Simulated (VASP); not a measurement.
# CuO (P1) in VASP: notebook, part 2 of 2

VASP 6.6.1. The steps go on from the part before.

**3. Single point, PBE+U**

Input file INCAR:

```
PREC     = Accurate       # precision mode
ENCUT    = 520            # plane-wave cutoff, eV
EDIFF    = 1E-7           # SCF threshold, eV
ISMEAR   = -1             # smearing method
SIGMA    = 0.05           # smearing width, eV
LREAL    = F              # projectors in reciprocal space
LASPH    = T              # aspherical terms in the spheres
NELM     = 150            # most SCF steps
ALGO     = Normal         # electronic algorithm
ISIF     = 2              # what is computed and relaxed
LWAVE    = F              # write WAVECAR
LCHARG   = T              # write CHGCAR
LMAXMIX  = 4              # l up to which the mixer works
LDAU     = T              # DFT+U
LDAUTYPE = 2            
LDAUL    = 2 -1           # shell
LDAUU    = 8 0            # U, eV
LDAUJ    = 0 0          
LDAUPRINT= 1            
GGA      = PE             # functional
LELF     = T              # ELF
LVHAR    = T            
NBANDS   = 25             # bands
```

Input file KPOINTS:

```
Automatic mesh
0
Gamma
  10 10 5
```

Input file POSCAR:

```
CuO
1.0
    2.3055752800     -1.7296126400      0.0728065900
    2.3157556600      1.7435441000      0.0481486400
   -0.7080927800     -0.0389675500      5.1290691300
Cu O
2 2
Direct
    0.0142532200      0.4796454100      0.0604322300
    0.4708797100      0.1540682100      0.4741201700
    0.5692681500      0.2960328600      0.2639427200
    0.4455989200      0.5702535100      0.7015048700
```

Potentials or basis: VASP PAW PBE potentials, release 64 (Cu, O).

Launch:

```
cat potpaw_PBE.64/Cu/POTCAR potpaw_PBE.64/O/POTCAR > POTCAR
mpirun -np 1 vasp_std > vasp.out
```

OUTCAR:

```text
PREC = Accurate
   ENCUT = 520
   EDIFF = 1E-7
   ISMEAR = -1
   LREAL = F
   LASPH = T
   NELM = 150
   ISIF = 2
   GGA = PE

 ion  position               nearest neighbor table
   1  0.014  0.480  0.060-   3 1.82   3 1.94   4 2.36   2 2.54
   2  0.471  0.154  0.474-   3 1.28   4 1.59   4 2.17   1 2.54
   3  0.569  0.296  0.264-   2 1.28   1 1.82   1 1.94
   4  0.446  0.570  0.702-   2 1.59   2 2.17   1 2.36

  LATTYP: Found a triclinic cell.
 ALAT       =     2.8831472484
 B/A-ratio  =     3.4975557396
 C/A-ratio  =     1.2046763103
 COS(alpha) =     0.0024017744
 COS(beta)  =     0.5977220526
 COS(gamma) =     0.6909142663

  Lattice vectors:

 A1 = (   2.3055752800,  -1.7296126400,   0.0728065900)
 A2 = (   8.5345691000,  -0.0111046300,   5.3709795900)
 A3 = (  -0.0101803800,  -3.4731567400,   0.0246579500)

Analysis of symmetry for initial positions (statically):
=====================================================================
 Subroutine PRICEL returns:
 Original cell was already a primitive cell.

 Routine SETGRP: Setting up the symmetry group for a
 triclinic supercell.

 Subroutine GETGRP returns: Found  1 space group operations
 (whereof  1 operations were pure point group operations)
 out of a pool of  2 trial point group operations.

The static configuration has the point symmetry C_1 .

Analysis of symmetry for dynamics (positions and initial velocities):
=====================================================================
 Subroutine PRICEL returns:
 Original cell was already a primitive cell.

 Routine SETGRP: Setting up the symmetry group for a
 triclinic supercell.

 Subroutine GETGRP returns: Found  1 space group operations
 (whereof  1 operations were pure point group operations)
 out of a pool of  2 trial point group operations.

The dynamic configuration has the point symmetry C_1 .

 Subroutine INISYM returns: Found  1 space group operations
 (whereof  1 operations are pure point group operations),
 and found     1 'primitive' translations

----------------------------------------------------------------------------------------

                                     Primitive cell
[... 160 lines left out ...]
  o =  0.9374  v =  0.0000  0.0000  0.0000  0.0000  0.0000  0.2577  0.3141 -0.5091 -0.4282  0.6264      0.0000  0.0000  0.0000  0.0000  0.0000  0.0000  0.0000  0.0000  0.0000  0.0000
  o =  0.9494  v = -0.6600 -0.1704 -0.6746 -0.1049 -0.2631  0.0000  0.0000  0.0000  0.0000  0.0000      0.0000  0.0000  0.0000  0.0000  0.0000  0.0000  0.0000  0.0000  0.0000  0.0000
  o =  0.9494  v =  0.0000  0.0000  0.0000  0.0000  0.0000 -0.6600 -0.1704 -0.6746 -0.1049 -0.2631      0.0000  0.0000  0.0000  0.0000  0.0000  0.0000  0.0000  0.0000  0.0000  0.0000
  o =  0.9613  v =  0.0000  0.0000  0.0000  0.0000  0.0000 -0.5713 -0.1767  0.5068 -0.4501  0.4278      0.0000  0.0000  0.0000  0.0000  0.0000  0.0000  0.0000  0.0000  0.0000  0.0000
  o =  0.9613  v = -0.5713 -0.1767  0.5068 -0.4501  0.4278  0.0000  0.0000  0.0000  0.0000  0.0000      0.0000  0.0000  0.0000  0.0000  0.0000  0.0000  0.0000  0.0000  0.0000  0.0000
  o =  0.9674  v =  0.3333 -0.9160 -0.1423 -0.0780  0.1532  0.0000  0.0000  0.0000  0.0000  0.0000      0.0000  0.0000  0.0000  0.0000  0.0000  0.0000  0.0000  0.0000  0.0000  0.0000
  o =  0.9674  v =  0.0000  0.0000  0.0000  0.0000  0.0000  0.3333 -0.9160 -0.1423 -0.0780  0.1532      0.0000  0.0000  0.0000  0.0000  0.0000  0.0000  0.0000  0.0000  0.0000  0.0000
  o =  0.9717  v = -0.2460 -0.0445 -0.0929  0.7726  0.5761  0.0000  0.0000  0.0000  0.0000  0.0000      0.0000  0.0000  0.0000  0.0000  0.0000  0.0000  0.0000  0.0000  0.0000  0.0000
  o =  0.9717  v =  0.0000  0.0000  0.0000  0.0000  0.0000 -0.2460 -0.0445 -0.0929  0.7726  0.5761      0.0000  0.0000  0.0000  0.0000  0.0000  0.0000  0.0000  0.0000  0.0000  0.0000

atom =   2  type =  1  l = 2

 onsite density matrix

spin component  1

  1.0011 -0.0263 -0.0140  0.0000  0.0017
 -0.0263  0.9797 -0.0023 -0.0827  0.0223
 -0.0140 -0.0023  1.0595 -0.0340 -0.0051
  0.0000 -0.0827 -0.0340  0.9189  0.0140
  0.0017  0.0223 -0.0051  0.0140  0.9876

spin component  2

  1.0011 -0.0263 -0.0140  0.0000  0.0017
 -0.0263  0.9797 -0.0023 -0.0827  0.0223
 -0.0140 -0.0023  1.0595 -0.0340 -0.0051
  0.0000 -0.0827 -0.0340  0.9189  0.0140
  0.0017  0.0223 -0.0051  0.0140  0.9876

 occupancies and eigenvectors

  o =  0.8510  v = -0.1132 -0.5625 -0.1386 -0.7893  0.1688  0.0000  0.0000  0.0000  0.0000  0.0000      0.0000  0.0000  0.0000  0.0000  0.0000  0.0000  0.0000  0.0000  0.0000  0.0000
  o =  0.8510  v =  0.0000  0.0000  0.0000  0.0000  0.0000 -0.1132 -0.5625 -0.1386 -0.7893  0.1688      0.0000  0.0000  0.0000  0.0000  0.0000  0.0000  0.0000  0.0000  0.0000  0.0000
  o =  0.9865  v = -0.3034 -0.1964  0.1538  0.3393  0.8547  0.0000  0.0000  0.0000  0.0000  0.0000      0.0000  0.0000  0.0000  0.0000  0.0000  0.0000  0.0000  0.0000  0.0000  0.0000
  o =  0.9865  v =  0.0000  0.0000  0.0000  0.0000  0.0000 -0.3034 -0.1964  0.1538  0.3393  0.8547      0.0000  0.0000  0.0000  0.0000  0.0000  0.0000  0.0000  0.0000  0.0000  0.0000
  o =  0.9938  v =  0.0000  0.0000  0.0000  0.0000  0.0000 -0.8590 -0.2016 -0.1184  0.2000 -0.4093      0.0000  0.0000  0.0000  0.0000  0.0000  0.0000  0.0000  0.0000  0.0000  0.0000
  o =  0.9938  v = -0.8590 -0.2016 -0.1184  0.2000 -0.4093  0.0000  0.0000  0.0000  0.0000  0.0000      0.0000  0.0000  0.0000  0.0000  0.0000  0.0000  0.0000  0.0000  0.0000  0.0000
  o =  1.0373  v =  0.0000  0.0000  0.0000  0.0000  0.0000 -0.2910  0.6940 -0.5180 -0.3041  0.2701      0.0000  0.0000  0.0000  0.0000  0.0000  0.0000  0.0000  0.0000  0.0000  0.0000
  o =  1.0373  v = -0.2910  0.6940 -0.5180 -0.3041  0.2701  0.0000  0.0000  0.0000  0.0000  0.0000      0.0000  0.0000  0.0000  0.0000  0.0000  0.0000  0.0000  0.0000  0.0000  0.0000
  o =  1.0781  v = -0.2695  0.3504  0.8215 -0.3596 -0.0202  0.0000  0.0000  0.0000  0.0000  0.0000      0.0000  0.0000  0.0000  0.0000  0.0000  0.0000  0.0000  0.0000  0.0000  0.0000
  o =  1.0781  v =  0.0000  0.0000  0.0000  0.0000  0.0000 -0.2695  0.3504  0.8215 -0.3596 -0.0202      0.0000  0.0000  0.0000  0.0000  0.0000  0.0000  0.0000  0.0000  0.0000  0.0000

 number of electron      33.9999990 magnetization

 Free energy of the ion-electron system (eV)
  ---------------------------------------------------
  ext. energy  EPLUGINS =         0.00000000
  ---------------------------------------------------
  free energy    TOTEN  =        -6.97253016 eV

  energy without entropy =       -6.96074900  energy(sigma->0) =       -6.96663958

 E-fermi :   4.9725     XC(G=0): -11.5107

 val. band max:        4.9674988708   @ k =  -0.1000  -0.0000   0.2000
 cond. band min:       4.9793004374   @ k =   0.1000   0.2000   0.0000
 fundamental gap:      0.0118015665
 Fermi energy:         4.9724543426

 k-point     1 :       0.0000    0.0000    0.0000
  band No.  band energies     occupation
      1     -17.0772      2.00000
      2     -13.5307      2.00000
      3      -5.7866      2.00000
      4      -5.2221      2.00000
      5      -4.8291      2.00000
      6      -2.4303      2.00000
[... 661 lines left out ...]
     24      17.9788      0.00000
     25      20.5600      0.00000

 [... further k-points ...]

------------------------ aborting loop because EDIFF is reached ----------------------------------------

  FORCE on cell =-STRESS in cart. coord.  units (eV):
  Direction    XX          YY          ZZ          XY          YZ          ZX
  --------------------------------------------------------------------------------------
  -------------------------------------------------------------------------------------
  Total       17.6964696      5.2480867     33.5611917      1.5334773     -0.2249934    -15.9499174
  in kB      686.3678274    203.5500855   1301.6902692     59.4768069     -8.7265009   -618.6267875
  external PRESSURE =     730.5360607 kB  Pullay stress =       0.0000000 kB

 VOLUME and BASIS-vectors are now :
 -----------------------------------------------------------------------------
  energy-cutoff  :      520.00
  volume of cell :       41.31
      direct lattice vectors                 reciprocal lattice vectors
     2.305575280 -1.729612640  0.072806590     0.216532106 -0.288360522  0.027702516
     2.315755660  1.743544100  0.048148640     0.214688209  0.287519154  0.031823141
    -0.708092780 -0.038967550  5.129069130    -0.005089015  0.001394189  0.194275181

 POSITION                                       TOTAL-FORCE (eV/Angst)
 -----------------------------------------------------------------------------------
      1.10081      0.80928      0.33409        -0.032507      1.111606     -2.860193
      1.10671     -0.56429      2.47350       -20.994704     -5.548172     25.636853
      1.81113     -0.47875      1.40948        18.317115      1.777598    -26.746212
      1.85120      0.19621      3.65797         2.710096      2.658968      3.969552
 -----------------------------------------------------------------------------------
    total drift:                               -0.000102     -0.001922     -0.001364

  FREE ENERGIE OF THE ION-ELECTRON SYSTEM (eV)
  ---------------------------------------------------
  free  energy   TOTEN  =        -6.9725301646 eV

  energy  without entropy=       -6.9607490018  energy(sigma->0) =       -6.96663958
```

Run time: 3.7 min. Hardware: 1 thread of Intel Xeon Platinum 8488C (Sapphire Rapids), shared host; peak memory 0.32 GiB.

Results:

* Free energy: -6.9725 eV
* Pressure: 73.1 GPa
* Largest force: 33.598 eV/Å
* Band gap on the k mesh: zero (bands 17 and 18 overlap by 0.38 eV)

Forces on the atoms (eV/Å):
```
Cu   -0.033   1.112  -2.860
Cu  -20.995  -5.548  25.637
O    18.317   1.778 -26.746
O     2.710   2.659   3.970
```

Eigenvalues of the final occupation matrices:
| site | spin | trace | eigenvalues |
| --- | --- | --- | --- |
| site 1 d | 1 | 4.79 | 0.94 0.95 0.96 0.97 0.97 |
| site 1 d | 2 | 4.79 | 0.94 0.95 0.96 0.97 0.97 |
| site 2 d | 1 | 4.95 | 0.85 0.99 0.99 1.04 1.08 |
| site 2 d | 2 | 4.95 | 0.85 0.99 0.99 1.04 1.08 |

Caveat: atoms lie so close that the PAW spheres overlap strongly, which falsifies energies and pressures; the stress differs along the axes, from 20 to 130 GPa; semilocal functionals underestimate gaps, and a narrow one can read as zero; U without spin polarisation on a metal has little footing; forces of over 1 eV/Å act on the atoms, so gaps and moduli don't describe the material at rest.

The gap in the log of VASP goes by the Fermi energy; the results here count the filled bands.